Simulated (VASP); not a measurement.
Set up this calculation in VASP 6.6.1, as the native input.

| Item | Value |
| --- | --- |
| Task | single point |
| Functional | PBE |
| Potentials or basis | VASP PAW PBE potentials, release 64 (Li_sv, Hf_pv, Si) |
| Cutoff | 750 eV |
| k mesh | 4 × 4 × 4 |
| Occupations | gaussian, width 0.1 eV |
| Spin | no spin polarisation |
| Dipole correction | no |
| Further INCAR settings | ALGO = Normal; EDIFF = 1e-06; NBANDS = 26 |

The structure of LiHf3Si lies in POSCAR:

```
LiHf3Si
1.0
    4.9463578861      0.0000000000      0.0000000000
    0.0000000000      4.9463578861      0.0000000000
    0.0000000000      0.0000000000      4.9463578861
Li Hf Si
1 3 1
Direct
    0.0000000000      0.0000000000      0.0000000000
    0.0000000000      0.5000000000      0.5000000000
    0.5000000000      0.0000000000      0.5000000000
    0.5000000000      0.5000000000      0.0000000000
    0.5000000000      0.5000000000      0.5000000000
```

One way to write it, as run:

INCAR

```
SYSTEM = LiHf3Si
PREC = Accurate
ENCUT = 750
EDIFF = 1E-6
ISMEAR = 0
SIGMA = 0.1
LREAL = .FALSE.
LASPH = .TRUE.
NELM = 120
ALGO = Normal
ISIF = 2
LWAVE = .FALSE.
LCHARG = .FALSE.
GGA = PE
NBANDS = 26
GGA_COMPAT = .FALSE.
```

KPOINTS

```
Automatic mesh
0
G
  4 4 4
  0 0 0
```

Potentials or basis: VASP PAW PBE potentials, release 64 (Li_sv, Hf_pv, Si).

The run is started by

```bash
$ cat potpaw_PBE.64/Li_sv/POTCAR potpaw_PBE.64/Hf_pv/POTCAR potpaw_PBE.64/Si/POTCAR > POTCAR
$ mpirun -np 1 vasp_std > vasp.out
```

It gave:

- Pressure: 0.1 GPa
- Band gap on the k mesh: zero (an odd number of electrons rules out a gap without spin polarisation)

Caveat: spin-orbit coupling is left out, which moves the levels of the heavy elements.

Wall time 53 s on 1 thread of Intel(R) Xeon(R) Processor (Emerald Rapids), with other jobs on the host, peak memory 0.33 GiB.
